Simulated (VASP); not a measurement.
Input of a VASP 6.6.1 run:

File INCAR:

```
SYSTEM = Ca3Zn6As6CO
PREC     = Accurate       ! precision mode
ENCUT    = 520            ! plane-wave cutoff, eV
EDIFF    = 1E-7           ! SCF threshold, eV
ISMEAR   = -1             ! smearing method
SIGMA    = 0.1            ! smearing width, eV
LREAL    = Auto         
LASPH    = .True.         ! aspherical terms in the spheres
NELM     = 80             ! most SCF steps
ALGO     = Normal         ! electronic algorithm
ISIF     = 2              ! what is computed and relaxed
LWAVE    = .False.        ! write WAVECAR
LCHARG   = .True.         ! write CHGCAR
GGA      = CA             ! functional
LELF     = .True.         ! ELF
LVHAR    = .True.       
NBANDS   = 85             ! bands
```

The input KPOINTS:

```
regular mesh
0
Gamma
  2 2 1
  0 0 0
```

File POSCAR:

```
Ca3Zn6As6CO
1.0
    7.1855040000      0.0000000000      0.0000000000
    0.0000000000      7.0073420000      0.0000000000
    0.0000000000      0.0000000000     17.1485520000
Ca Zn As C O
3 6 6 1 1
Direct
    0.0000000000      0.0000000000      0.0583139614
    0.4909885236      0.0033536254      0.1833332634
    0.9902158568     -0.0099467102      0.3012382620
    0.3333377867      0.3695267050      0.0583139614
    0.6666616566      0.6304673013      0.0583139614
    0.7978285170      0.3430687413      0.1863714207
    0.2008627370      0.6487623981      0.1793912396
    0.3481453771      0.3977970534      0.2807292417
    0.6544008604      0.6118439774      0.2788340380
    0.3333377867      0.7395100739      0.0583139614
    0.6666616566      0.2604839324      0.0583139614
    0.8557506892      0.7420217252      0.1675476740
    0.1381392314      0.2662493139      0.1708190872
    0.3554935047      0.7469023205      0.3098920539
    0.6692780353      0.2707874113      0.3195780029
    0.7581235777      0.7525963482      0.3898463264
    0.7183490539      0.7714908163      0.4536243060
```

Potentials or basis: VASP PAW LDA potentials, release 64 (Ca_sv, Zn, As, C, O).

Command:

```bash
$ cat potpaw_LDA.64/Ca_sv/POTCAR potpaw_LDA.64/Zn/POTCAR potpaw_LDA.64/As/POTCAR potpaw_LDA.64/C/POTCAR potpaw_LDA.64/O/POTCAR > POTCAR
$ mpirun -np 1 vasp_std > vasp.out
```

Q: Predict the largest force.

A: 1.556 eV/Å.

Q: What does it give for the band gap on the k mesh?

A: 0.39 eV.

Forces on the atoms (eV/Å):
```
Ca   0.019  0.085  0.136
Ca   0.117  0.088 -0.233
Ca   0.047 -0.125 -0.749
Zn   0.765  0.724  0.662
Zn  -0.810 -0.824  0.667
Zn   0.046  0.014 -0.065
Zn  -0.263 -0.043  0.414
Zn   0.326 -0.018 -0.189
Zn   0.498  0.124  0.035
As   0.455 -0.406 -0.834
As  -0.306  0.581 -0.310
As  -0.036 -0.003  0.802
As   0.247 -0.081  0.729
As  -0.745 -0.269 -0.218
As  -0.368  0.135 -0.546
C    0.287  0.078 -1.527
O   -0.280 -0.061  1.226
```

Caveat: the k points lie up to 0.45 Å⁻¹ apart; there is no dipole correction, which matters where the two faces differ.

Cost: the LDA single point behind this (17 atoms in its input) took 12 min (wall time) on one MPI rank of AMD EPYC 7R13 (Zen 3). The host was shared with other jobs.
